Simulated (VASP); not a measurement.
# Ga2SeS (P1) in VASP: notebook, part 2 of 3

VASP 6.6.1. The steps go on from the part before.

### Step 3. Single point, LDA (atoms displaced along a vibrational mode)

The input, INCAR:

```
ALGO = Normal
EDIFF = 1E-6
ENCUT = 500
GGA_COMPAT = F
ISIF = 2
ISMEAR = 0
LASPH = T
LCHARG = T
LELF = T
LREAL = F
LVHAR = T
LWAVE = F
NBANDS = 48
NELM = 120
PREC = Accurate
SIGMA = 0.05
```

The input, KPOINTS:

```
k-points
0
Gamma
  9 9 2
```

The input, POSCAR:

```
Ga2SeS
1.0
    3.6247067120      0.0000000000      0.0000000000
   -1.8123533560      3.1390880939      0.0000000000
    0.0000000000      0.0000000000     15.4838738876
Ga Se S
4 2 2
Direct
    0.2780265379      0.6664068319      0.3201595637
    0.7388389262      0.3673240965      0.6798404363
    0.7183532439      0.3320295341      0.8352664845
    0.2809913376      0.6666596289      0.1647335155
    0.6120814526      0.3336934798      0.3978463794
    0.3730659194      0.6366012643      0.6021536206
    0.3863641936      0.6693731068      0.9021282674
    0.6149681168      0.3332915138      0.0978717326
```

Potentials or basis: VASP PAW LDA potentials, release 64 (Ga_d, Se, S).

The run is started by

```sh
cat potpaw_LDA.64/Ga_d/POTCAR potpaw_LDA.64/Se/POTCAR potpaw_LDA.64/S/POTCAR > POTCAR
mpirun -np 1 vasp_std > vasp.out
```

OUTCAR:

```text
EDIFF = 1E-6
   ENCUT = 500
   ISIF = 2
   ISMEAR = 0
   LASPH = T
   LREAL = F
   NELM = 120
   PREC = Accurate

 ion  position               nearest neighbor table
   1  0.278  0.666  0.320-   4 2.41   5 2.41   5 2.41   5 2.42
   2  0.739  0.367  0.680-   6 2.33   6 2.33   3 2.41   6 2.59
   3  0.718  0.332  0.835-   7 2.32   7 2.34   7 2.34   2 2.41
   4  0.281  0.667  0.165-   8 2.33   8 2.33   8 2.34   1 2.41
   5  0.612  0.334  0.398-   1 2.41   1 2.41   1 2.42
   6  0.373  0.637  0.602-   2 2.33   2 2.33   2 2.59
   7  0.386  0.669  0.902-   3 2.32   3 2.34   3 2.34
   8  0.615  0.333  0.098-   4 2.33   4 2.33   4 2.34

  LATTYP: Found a hexagonal cell.
 ALAT       =     3.6247067120
 C/A-ratio  =     4.2717591016

  Lattice vectors:

 A1 = (   3.6247067120,   0.0000000000,   0.0000000000)
 A2 = (  -1.8123533560,   3.1390880939,   0.0000000000)
 A3 = (   0.0000000000,   0.0000000000,  15.4838738876)

Analysis of symmetry for initial positions (statically):
=====================================================================
 Subroutine PRICEL returns:
 Original cell was already a primitive cell.

 Routine SETGRP: Setting up the symmetry group for a
 hexagonal supercell.

 Subroutine GETGRP returns: Found  1 space group operations
 (whereof  1 operations were pure point group operations)
 out of a pool of 24 trial point group operations.

The static configuration has the point symmetry C_1 .

Analysis of symmetry for dynamics (positions and initial velocities):
=====================================================================
 Subroutine PRICEL returns:
 Original cell was already a primitive cell.

 Routine SETGRP: Setting up the symmetry group for a
 hexagonal supercell.

 Subroutine GETGRP returns: Found  1 space group operations
 (whereof  1 operations were pure point group operations)
 out of a pool of 24 trial point group operations.

The dynamic configuration has the point symmetry C_1 .

 Subroutine INISYM returns: Found  1 space group operations
 (whereof  1 operations are pure point group operations),
 and found     1 'primitive' translations

----------------------------------------------------------------------------------------

                                     Primitive cell

  volume of cell :     176.1798

  direct lattice vectors                    reciprocal lattice vectors
     3.624706712  0.000000000  0.000000000     0.275884390  0.159281927  0.000000000
    -1.812353356  3.139088094  0.000000000     0.000000000  0.318563854  0.000000000
     0.000000000  0.000000000 15.483873888     0.000000000  0.000000000  0.064583321

  length of vectors
     3.624706712  3.624706712 15.483873888     0.318563854  0.318563854  0.064583321

  position of ions in fractional coordinates (direct lattice)
     0.278026538  0.666406832  0.320159564
     0.738838926  0.367324096  0.679840436
     0.718353244  0.332029534  0.835266484
     0.280991338  0.666659629  0.164733515
     0.612081453  0.333693480  0.397846379
     0.373065919  0.636601264  0.602153621
     0.386364194  0.669373107  0.902128267
     0.614968117  0.333291514  0.097871733
[... 41 lines left out ...]
  0.111111 -0.000000  0.000000      2.000000
  0.000000  0.111111  0.000000      2.000000
 -0.111111  0.111111  0.000000      2.000000
  0.222222 -0.000000  0.000000      2.000000
  0.000000  0.222222  0.000000      2.000000
[... 16 lines left out ...]
  0.333333  0.111111  0.000000      2.000000
 -0.111111  0.444444  0.000000      2.000000
 [... further k-points ...]
   k-points           NKPTS =     82   k-points in BZ     NKDIM =     82   number of bands    NBANDS=     48
   number of dos      NEDOS =    301   number of ions     NIONS =      8
   total plane-waves  NPLWV =  94080
   dimension x,y,z NGX =    28 NGY =   28 NGZ =  120
   dimension x,y,z NGXF=    56 NGYF=   56 NGZF=  240
   ions per type =               4   2   2
   NGX,Y,Z   is equivalent  to a cutoff of  12.84, 12.84, 12.88 a.u.
   NGXF,Y,Z  is equivalent  to a cutoff of  25.68, 25.68, 25.77 a.u.
 SYSTEM =  unknown system
   PREC   = accura    normal or accurate (medium, high low for compatibility)
   ISTART =      0    job   : 0-new  1-cont  2-samecut
   ICHARG =      2    charge: 1-file 2-atom 10-const
   ISPIN  =      1    spin polarized calculation?
   LNONCOLLINEAR =      F non collinear calculations
   LSORBIT =      F    spin-orbit coupling
   LASPH  =      T    aspherical Exc in radial PAW
   ENCUT  =  500.0 eV  36.75 Ry    6.06 a.u.   6.61  6.61 28.23*2*pi/ulx,y,z
   NELM   =    120;   NELMIN=  2; NELMDL= -5     # of ELM steps
   EDIFF  = 0.1E-05   stopping-criterion for ELM
   LREAL  =      F    real-space projection
   EDIFFG = 0.1E-04   stopping-criterion for IOM
   NSW    =      0    number of steps for IOM
   IBRION =     -1    ionic relax: 0-MD 1-quasi-New 2-CG
   NFREE  =      0    steps in history (QN), initial steepest desc. (CG)
   ISIF   =      2    stress and relaxation
   ISYM   =      2    0-nonsym 1-usesym 2-fastsym
   POTIM  = 0.5000    time-step for ionic-motion
   TEBEG  =    0.0;   TEEND  =   0.0 temperature during run
   PSTRESS=    0.0 pullay stress
   NELECT =      76.0000    total number of electrons
   NUPDOWN=      -1.0000    fix difference up-down
   EMIN   =  10.00;   EMAX   =-10.00  energy-range for DOS
   EFERMI =   0.00;   METHOD = LEGACY
   ISMEAR =     0;   SIGMA  =   0.05  broadening in eV -4-tet -1-fermi 0-gaus
   EFERMI_NEDOS =   21; number of points for ismear=-14 and -15
   IALGO  =     38    algorithm
   IMIX   =      4    mixing-type and parameters
     AMIX     =   0.40;   BMIX     =  1.00
     AMIX_MAG =   1.60;   BMIX_MAG =  1.00
  volume/ion in A,a.u.               =      22.02       148.61
  Fermi-wavevector in a.u.,A,eV,Ry     =   1.236974  2.337543 20.818350  1.530106
  Thomas-Fermi vector in A             =   2.371561
   LORBIT       =      0    0 simple, 1 ext, 2 COOP (PROOUT), +10 PAW based schemes
   GGA     = CA    functional components
   LHFCALC =     F    Hartree Fock is set to
   AEXX    =    0.0000 exact exchange contribution
   IVDW    =     0    specifies the selected vdW correction
   LEPSILON=     F    determine dielectric tensor
   LRPA    =     F    only Hartree local field effects (RPA)
 non-spin polarized calculation
 Gauss-broadening in eV      SIGMA  =   0.05
  energy-cutoff  :      500.00
  volume of cell :      176.18
 maximum number of plane-waves:      4532
   NGX = 13   NGY = 13   NGZ = 57

 number of electron      75.9999994 magnetization

 Free energy of the ion-electron system (eV)
  ---------------------------------------------------
  ext. energy  EPLUGINS =         0.00000000
  ---------------------------------------------------
  free energy    TOTEN  =       -36.66691927 eV

  energy without entropy =      -36.66691927  energy(sigma->0) =      -36.66691927

 E-fermi :   4.1904     XC(G=0):  -9.9527

 val. band max:        3.9883134887   @ k =   0.0000   0.0000   0.0000
 cond. band min:       5.1124774804   @ k =   0.0000   0.4444   0.0000
 fundamental gap:      1.1241639916
 Fermi energy:         4.1903702099

 k-point     1 :       0.0000    0.0000    0.0000
  band No.  band energies     occupation
      1     -11.3852      2.00000
      2     -11.3725      2.00000
      3     -11.2767      2.00000
      4     -11.2668      2.00000
      5     -11.2603      2.00000
      6     -11.2597      2.00000
[... 1213 lines left out ...]
     47       8.5176      0.00000
     48       8.8915      0.00000

 [... further k-points ...]

------------------------ aborting loop because EDIFF is reached ----------------------------------------

  FORCE on cell =-STRESS in cart. coord.  units (eV):
  Direction    XX          YY          ZZ          XY          YZ          ZX
  --------------------------------------------------------------------------------------
  -------------------------------------------------------------------------------------
  Total        1.3550068     -0.3598184      0.6962116     -0.1006621     -1.2513798      0.0353696
  in kB       12.3224209     -3.2721854      6.3313430     -0.9154205    -11.3800386      0.3216510
  external PRESSURE =       5.1271929 kB  Pullay stress =       0.0000000 kB

 VOLUME and BASIS-vectors are now :
 -----------------------------------------------------------------------------
  energy-cutoff  :      500.00
  volume of cell :      176.18
      direct lattice vectors                 reciprocal lattice vectors
     3.624706712  0.000000000  0.000000000     0.275884390  0.159281927  0.000000000
    -1.812353356  3.139088094  0.000000000     0.000000000  0.318563854  0.000000000
     0.000000000  0.000000000 15.483873888     0.000000000  0.000000000  0.064583321

 POSITION                                       TOTAL-FORCE (eV/Angst)
 -----------------------------------------------------------------------------------
     -0.20000      2.09191      4.95731         0.020390      0.010839     -0.033930
      2.01235      1.15306     10.52656        -0.023475     -1.026468      0.350281
      2.00206      1.04227     12.93316        -0.020309      0.055995     -0.023491
     -0.18971      2.09270      2.55071         0.020448      0.001123      0.007594
      1.61385      1.04749      6.16020         0.028787     -0.027829      0.027547
      0.19851      1.99835      9.32367        -0.025483      1.035071     -0.328698
      0.18732      2.10122     13.96844        -0.007573     -0.034667      0.007825
      1.62504      1.04623      1.51543         0.007216     -0.014064     -0.007128
 -----------------------------------------------------------------------------------
    total drift:                               -0.000113     -0.000572     -0.000041

  FREE ENERGIE OF THE ION-ELECTRON SYSTEM (eV)
  ---------------------------------------------------
  free  energy   TOTEN  =       -36.6669192720 eV

  energy  without entropy=      -36.6669192720  energy(sigma->0) =      -36.66691927
```

Run time: 5.4 min. Hardware: 1 thread of AMD EPYC 9R45 (Zen 5), shared host; peak memory 0.57 GiB.

Results:

- Free energy: -36.6669 eV
- Pressure: 0.5 GPa
- Largest force: 1.086 eV/Å
- Band gap on the k mesh: 1.12 eV (least direct gap 1.21 eV)

Forces on the atoms (eV/Å):
```
Ga   0.020  0.011 -0.034
Ga  -0.023 -1.026  0.350
Ga  -0.020  0.056 -0.023
Ga   0.020  0.001  0.008
Se   0.029 -0.028  0.028
Se  -0.025  1.035 -0.329
S   -0.008 -0.035  0.008
S    0.007 -0.014 -0.007
```

Caveat: the cell differs from its parent crystal (atoms displaced along a vibrational mode); an odd mesh through Γ misses points on the zone boundary, where band edges can lie; forces of over 1 eV/Å act on the atoms, so gaps and moduli don't describe the material at rest.

(Continued in part 3 of 3.)
